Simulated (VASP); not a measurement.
Runs of VASP 6.6.1 on Cu. The structure is that of space group Im-3m (No. 229), or close to it. The cells are those of the table. 

| task | cell | smearing | gap on the mesh (eV) | pressure (GPa) |
| --- | --- | --- | --- | --- |
| electric field gradients | a = 2.548 Å, angles 109.5°, 1 atom | fermi-dirac 0.08 eV | none | -6.5 |
| single point | a = 2.482 Å, angles 109.5°, 1 atom | fermi-dirac 0.08 eV | none | (a) |
| electric field gradients | a = 2.499 Å, angles 109.5°, 1 atom | fermi-dirac 0.08 eV | none | 0.5 |
| electric field gradients | a = 2.482 Å, angles 109.5°, 1 atom | gaussian 0.01 eV | none | 3.4 |

Alike in all rows: level PBE; potentials or basis VASP PAW PBE potentials, release 64 (Cu); no spin polarisation; k mesh 16 × 16 × 16; cutoff (eV) 520.

Question: Fill in the values left out.

Answer: (a) 3.5.

A gap of «none» marks levels without a gap at the run's occupations.

Run times: 4 timed runs behind this needed 22 to 30 s of wall time each, on one MPI rank of Intel Xeon Platinum 8259CL (Skylake/Cascade Lake). For example: PBE single point, 22 s. Launch command: `mpirun -np 1 vasp_std > vasp.out`. The hosts were shared with other jobs, which can slow a run.
